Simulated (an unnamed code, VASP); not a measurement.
GaN: VASP beside the unnamed code

```
Ga N
1.0
     3.18262    0.00000    0.00000
    -1.59131    2.75623    0.00000
     0.00000    0.00000    5.18415
Ga N
2 2
Direct
  0.66667 0.33333 0.49901
  0.33333 0.66667 0.99901
  0.66667 0.33333 0.87589
  0.33333 0.66667 0.37589
```

Alike in both runs: task relaxation of cell and atoms; functional PBEsol; k mesh 12 × 12 × 6; occupations gaussian, width 0.02 eV; no spin polarisation.

```csv
,VASP,unnamed code
version,VASP 6.6.1,unnamed code
potentials or method,"VASP PAW PBE potentials, release 64 (Ga_d, N), cutoff 600 eV","scalar-relativistic, plane waves, PAW"
valence electrons in the cell,36,36
```

The unnamed code gave:

- gap on the k mesh at the Fermi level, each at its own relaxed structure (eV): 1.88
- relaxed volume (Å³/atom): 11.37
- relaxed cell length with the largest relative difference (Å): 5.185

Which values does VASP return?

gap on the k mesh at the Fermi level, each at its own relaxed structure (eV): 1.91; relaxed volume (Å³/atom): 11.35; relaxed cell length with the largest relative difference (Å): 5.181.

VASP's potentials were made for PBE, not for PBEsol.

Run times:

|  | VASP | unnamed code |
| --- | --- | --- |
| wall time | not given | 23 s |
| run on | 1 core | 1 thread |
| processor | AMD EPYC 7R13 | Arm Neoverse V2 |
| launch command | `mpirun -np 1 vasp_std > vasp.out` | `dft run input.yaml --threads 1 --pin off --max-ram 2560MiB --backend cpu --events-out ev --progress --plain --runs-dir out` |

Each time is that of a single run on a host shared with other jobs, which can slow it. The unnamed code's time covers its whole relaxation, of 3 steps. The unnamed code was a development build. These times show the scale of the cost.
